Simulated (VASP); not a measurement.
# BP in VASP: single point with LDA

Aim: the single point of BP with LDA.

Everything below comes from runs of VASP 6.6.1. Logs are shortened: lines on timing, memory, paths and dates and some standing lists are left out, and cuts for length are marked.

## Step 1: The cell of the first run

The cell holds a slab with vacuum, 2 atoms: a = 3.149 Å, b = 3.149 Å, c = 21.120 Å, α = 90.00°, β = 90.00°, γ = 120.00°.

## Step 2: Single point, LDA

File INCAR:

```
SYSTEM = BP
PREC     = Accurate       ! precision mode
ENCUT    = 420            ! plane-wave cutoff, eV
EDIFF    = 1E-6           ! SCF threshold, eV
ISMEAR   = 0              ! smearing method
SIGMA    = 0.04           ! smearing width, eV
LREAL    = .False.        ! projectors in reciprocal space
LASPH    = .True.         ! aspherical terms in the spheres
NELM     = 120            ! most SCF steps
ALGO     = Normal         ! electronic algorithm
ISIF     = 2              ! what is computed and relaxed
LWAVE    = .False.        ! write WAVECAR
LCHARG   = .False.        ! write CHGCAR
LDIPOL   = .True.       
IDIPOL   = 3            
DIPOL    = 0.5 0.5 0.649
GGA      = CA             ! functional
NBANDS   = 11             ! bands
GGA_COMPAT= .False.      
NELMDL   = -8
```

File KPOINTS:

```
Automatic mesh
0
Gamma
  12 12 1
  0 0 0
```

File POSCAR:

```
BP
1.0
    3.1494500013      0.0000000000      0.0000000000
   -1.5747250007      2.7275037091      0.0000000000
    0.0000000000      0.0000000000     21.1200000000
B P
1 1
Direct
    0.3333333333      0.6666666667      0.6493537562
    0.0000000000      0.0000000000      0.6481801152
```

Potentials or basis: VASP PAW LDA potentials, release 64 (B, P).

The run is started by

```
$ cat potpaw_LDA.64/B/POTCAR potpaw_LDA.64/P/POTCAR > POTCAR
$ mpirun -np 1 vasp_std > vasp.out
```

OUTCAR:

```text
SYSTEM = BP
   PREC = Accurate
   ENCUT = 420
   EDIFF = 1E-6
   ISMEAR = 0
   LREAL = .False.
   LASPH = .True.
   NELM = 120
   ISIF = 2
   GGA = CA
   NELMDL = -8

 ion  position               nearest neighbor table
   1  0.333  0.667  0.649-   2 1.82   2 1.82   2 1.82
   2  0.000  0.000  0.648-   1 1.82   1 1.82   1 1.82

  LATTYP: Found a hexagonal cell.
 ALAT       =     3.1494500013
 C/A-ratio  =     6.7059327791

  Lattice vectors:

 A1 = (   3.1494500013,   0.0000000000,   0.0000000000)
 A2 = (  -1.5747250007,   2.7275037091,   0.0000000000)
 A3 = (   0.0000000000,   0.0000000000,  21.1200000000)

Analysis of symmetry for initial positions (statically):
=====================================================================
 Subroutine PRICEL returns:
 Original cell was already a primitive cell.

 Routine SETGRP: Setting up the symmetry group for a
 hexagonal supercell.

 Subroutine GETGRP returns: Found  6 space group operations
 (whereof  6 operations were pure point group operations)
 out of a pool of 24 trial point group operations.

The static configuration has the point symmetry C_3v.

Analysis of symmetry for dynamics (positions and initial velocities):
=====================================================================
 Subroutine PRICEL returns:
 Original cell was already a primitive cell.

 Routine SETGRP: Setting up the symmetry group for a
 hexagonal supercell.

 Subroutine GETGRP returns: Found  6 space group operations
 (whereof  6 operations were pure point group operations)
 out of a pool of 24 trial point group operations.

The dynamic configuration has the point symmetry C_3v.

 Subroutine INISYM returns: Found  6 space group operations
 (whereof  6 operations are pure point group operations),
 and found     1 'primitive' translations

----------------------------------------------------------------------------------------

                                     Primitive cell

  volume of cell :     181.4237

  direct lattice vectors                    reciprocal lattice vectors
     3.149450001  0.000000000  0.000000000     0.317515757  0.183317808  0.000000000
    -1.574725001  2.727503709  0.000000000     0.000000000  0.366635615  0.000000000
     0.000000000  0.000000000 21.120000000     0.000000000  0.000000000  0.047348485

  length of vectors
     3.149450001  3.149450001 21.120000000     0.366635615  0.366635615  0.047348485

  position of ions in fractional coordinates (direct lattice)
     0.333333333  0.666666667  0.649353756
     0.000000000  0.000000000  0.648180115

  ion indices of the primitive-cell ions
   primitive index   ion index
                 1           1
                 2           2

----------------------------------------------------------------------------------------

 KPOINTS: Automatic mesh

Automatic generation of k-mesh.
 Grid dimensions read from file:
 generate k-points for:   12   12    1

 Generating k-lattice:

  Cartesian coordinates                     Fractional coordinates (reciprocal lattice)
     0.026459646  0.015276484  0.000000000     0.083333333  0.000000000  0.000000000
     0.000000000  0.030552968  0.000000000     0.000000000  0.083333333  0.000000000
     0.000000000  0.000000000  0.047348485     0.000000000  0.000000000  1.000000000

  Length of vectors
     0.030552968  0.030552968  0.047348485

  Shift w.r.t. Gamma in fractional coordinates (k-lattice)
     0.000000000  0.000000000  0.000000000

 Subroutine IBZKPT returns following result:
 ===========================================

 Found     19 irreducible k-points:

 Following reciprocal coordinates:
            Coordinates               Weight
  0.000000  0.000000  0.000000      1.000000
  0.083333  0.000000  0.000000      6.000000
  0.166667  0.000000  0.000000      6.000000
  0.250000  0.000000  0.000000      6.000000
  0.333333  0.000000  0.000000      6.000000
  0.416667  0.000000  0.000000      6.000000
[... 11 lines left out ...]
  0.333333  0.250000  0.000000     12.000000
  0.333333  0.333333  0.000000      2.000000
   k-points           NKPTS =     19   k-points in BZ     NKDIM =     19   number of bands    NBANDS=     11
   number of dos      NEDOS =    301   number of ions     NIONS =      2
   total plane-waves  NPLWV =  82944
   dimension x,y,z NGX =    24 NGY =   24 NGZ =  144
   dimension x,y,z NGXF=    48 NGYF=   48 NGZF=  288
   ions per type =               1   1
   NGX,Y,Z   is equivalent  to a cutoff of  12.67, 12.67, 11.33 a.u.
   NGXF,Y,Z  is equivalent  to a cutoff of  25.34, 25.34, 22.67 a.u.
 SYSTEM =  BP
   PREC   = accura    normal or accurate (medium, high low for compatibility)
   ISTART =      0    job   : 0-new  1-cont  2-samecut
   ICHARG =      2    charge: 1-file 2-atom 10-const
   ISPIN  =      1    spin polarized calculation?
   LNONCOLLINEAR =      F non collinear calculations
   LSORBIT =      F    spin-orbit coupling
   LASPH  =      T    aspherical Exc in radial PAW
   ENCUT  =  420.0 eV  30.87 Ry    5.56 a.u.   5.26  5.26 35.29*2*pi/ulx,y,z
   NELM   =    120;   NELMIN=  2; NELMDL= -8     # of ELM steps
   EDIFF  = 0.1E-05   stopping-criterion for ELM
   LREAL  =      F    real-space projection
   EDIFFG = 0.1E-04   stopping-criterion for IOM
   NSW    =      0    number of steps for IOM
   IBRION =     -1    ionic relax: 0-MD 1-quasi-New 2-CG
   NFREE  =      0    steps in history (QN), initial steepest desc. (CG)
   ISIF   =      2    stress and relaxation
   ISYM   =      2    0-nonsym 1-usesym 2-fastsym
   POTIM  = 0.5000    time-step for ionic-motion
   TEBEG  =    0.0;   TEEND  =   0.0 temperature during run
   PSTRESS=    0.0 pullay stress
   NELECT =       8.0000    total number of electrons
   NUPDOWN=      -1.0000    fix difference up-down
   EMIN   =  10.00;   EMAX   =-10.00  energy-range for DOS
   EFERMI =   0.00;   METHOD = LEGACY
   ISMEAR =     0;   SIGMA  =   0.04  broadening in eV -4-tet -1-fermi 0-gaus
   EFERMI_NEDOS =   21; number of points for ismear=-14 and -15
   IALGO  =     38    algorithm
   IMIX   =      4    mixing-type and parameters
     AMIX     =   0.40;   BMIX     =  1.00
     AMIX_MAG =   1.60;   BMIX_MAG =  1.00
  volume/ion in A,a.u.               =      90.71       612.15
  Fermi-wavevector in a.u.,A,eV,Ry     =   0.578371  1.092964  4.551333  0.334514
  Thomas-Fermi vector in A             =   1.621651
   LORBIT       =      0    0 simple, 1 ext, 2 COOP (PROOUT), +10 PAW based schemes
   GGA     = CA    functional components
   LHFCALC =     F    Hartree Fock is set to
   AEXX    =    0.0000 exact exchange contribution
   IVDW    =     0    specifies the selected vdW correction
   LEPSILON=     F    determine dielectric tensor
   LRPA    =     F    only Hartree local field effects (RPA)
 non-spin polarized calculation
 Gauss-broadening in eV      SIGMA  =   0.04
  energy-cutoff  :      420.00
  volume of cell :      181.42
 maximum number of plane-waves:      3569
 NGX is ok and might be reduce to    24
   NGX = 11   NGY = 11   NGZ = 71

 dipolmoment           0.000000      0.000000     -0.000001 electrons x Angstroem

 number of electron       8.0000001 magnetization

 dipolmoment           0.000000      0.000000      0.000884 electrons x Angstroem

 Free energy of the ion-electron system (eV)
  ---------------------------------------------------
  ext. energy  EPLUGINS =         0.00000000
  ---------------------------------------------------
  free energy    TOTEN  =       -13.34247311 eV

  energy without entropy =      -13.34247311  energy(sigma->0) =      -13.34247311

 E-fermi :  -3.4087     XC(G=0):  -2.1158

 val. band max:       -3.6410639404   @ k =   0.3333   0.3333   0.0000
 cond. band min:      -2.8559300931   @ k =   0.3333   0.3333   0.0000
 fundamental gap:      0.7851338473
 Fermi energy:        -3.4087457362

 k-point     1 :       0.0000    0.0000    0.0000
  band No.  band energies     occupation
      1     -17.5724      2.00000
      2      -8.0839      2.00000
      3      -5.2789      2.00000
      4      -5.2789      2.00000
      5      -0.0050      0.00000
      6       1.1421      0.00000
      7       1.1421      0.00000
      8       1.3621      0.00000
      9       1.6183      0.00000
     10       2.5102      0.00000
     11       2.5644      0.00000

 k-point     2 :       0.0833    0.0000    0.0000
  band No.  band energies     occupation
      1     -17.4626      2.00000
      2      -7.9635      2.00000
      3      -5.8086      2.00000
      4      -5.4949      2.00000
      5       0.1195      0.00000
      6       0.9640      0.00000
      7       1.4988      0.00000
      8       1.5928      0.00000
      9       1.7609      0.00000
     10       2.6495      0.00000
     11       2.8196      0.00000

 k-point     3 :       0.1667    0.0000    0.0000
  band No.  band energies     occupation
      1     -17.1358      2.00000
      2      -7.6052      2.00000
      3      -7.0780      2.00000
      4      -5.9913      2.00000
      5       0.3731      0.00000
      6       0.6933      0.00000
      7       1.9053      0.00000
      8       2.1821      0.00000
      9       2.7883      0.00000
     10       3.0460      0.00000
     11       3.2685      0.00000
[... 197 lines left out ...]
 k-point    18 :       0.3333    0.2500    0.0000
  band No.  band energies     occupation
      1     -14.2284      2.00000
      2     -11.5325      2.00000
      3      -9.7167      2.00000
      4      -4.2025      2.00000
      5      -2.3482      0.00000
      6       2.9114      0.00000
      7       3.0188      0.00000
      8       4.4391      0.00000
      9       5.6663      0.00000
     10       6.5988      0.00000
     11       6.8020      0.00000

 k-point    19 :       0.3333    0.3333    0.0000
  band No.  band energies     occupation
      1     -13.9528      2.00000
      2     -11.5650      2.00000
      3     -10.2106      2.00000
      4      -3.6411      2.00000
      5      -2.8559      0.00000
      6       2.5323      0.00000
      7       3.8239      0.00000
      8       4.8383      0.00000
      9       6.2728      0.00000
     10       7.3504      0.00000
     11       7.4416      0.00000

------------------------ aborting loop because EDIFF is reached ----------------------------------------

 vacuum level on the upper side and lower side of the slab       (xc-potential included)        -0.165        -0.180

  FORCE on cell =-STRESS in cart. coord.  units (eV):
  Direction    XX          YY          ZZ          XY          YZ          ZX
  --------------------------------------------------------------------------------------
  -------------------------------------------------------------------------------------
  Total        0.9818413      0.9818413     -0.0064011     -0.0000000     -0.0000000      0.0000000
  in kB        8.6707749      8.6707749     -0.0565294     -0.0000000     -0.0000000      0.0000000
  external PRESSURE =       5.7616734 kB  Pullay stress =       0.0000000 kB

 VOLUME and BASIS-vectors are now :
 -----------------------------------------------------------------------------
  energy-cutoff  :      420.00
  volume of cell :      181.42
      direct lattice vectors                 reciprocal lattice vectors
     3.149450001  0.000000000  0.000000000     0.317515757  0.183317808  0.000000000
    -1.574725001  2.727503709  0.000000000     0.000000000  0.366635615  0.000000000
     0.000000000  0.000000000 21.120000000     0.000000000  0.000000000  0.047348485

 POSITION                                       TOTAL-FORCE (eV/Angst)
 -----------------------------------------------------------------------------------
     -0.00000      1.81834     13.71435        -0.000000      0.000000     -0.069197
      0.00000      0.00000     13.68956         0.000000     -0.000000      0.069197
 -----------------------------------------------------------------------------------
    total drift:                                0.000000     -0.000000     -0.000133

  FREE ENERGIE OF THE ION-ELECTRON SYSTEM (eV)
  ---------------------------------------------------
  free  energy   TOTEN  =       -13.3424731136 eV

  energy  without entropy=      -13.3424731136  energy(sigma->0) =      -13.34247311

 vacuum level on the upper side and lower side of the slab         1.432         1.414
```

Run time: 93 s. Hardware: 1 thread of Intel Xeon 8259CL, shared host; peak memory 0.21 GiB.

What came out:

* Free energy: -13.3425 eV
* Largest force: 0.069 eV/Å
* Band gap on the k mesh: 0.79 eV

Forces in eV/Å, atoms in the order of the input:
```
B    0.000  0.000 -0.069
P    0.000  0.000  0.069
```

Caveat: semilocal functionals underestimate gaps, and a narrow one can read as zero.
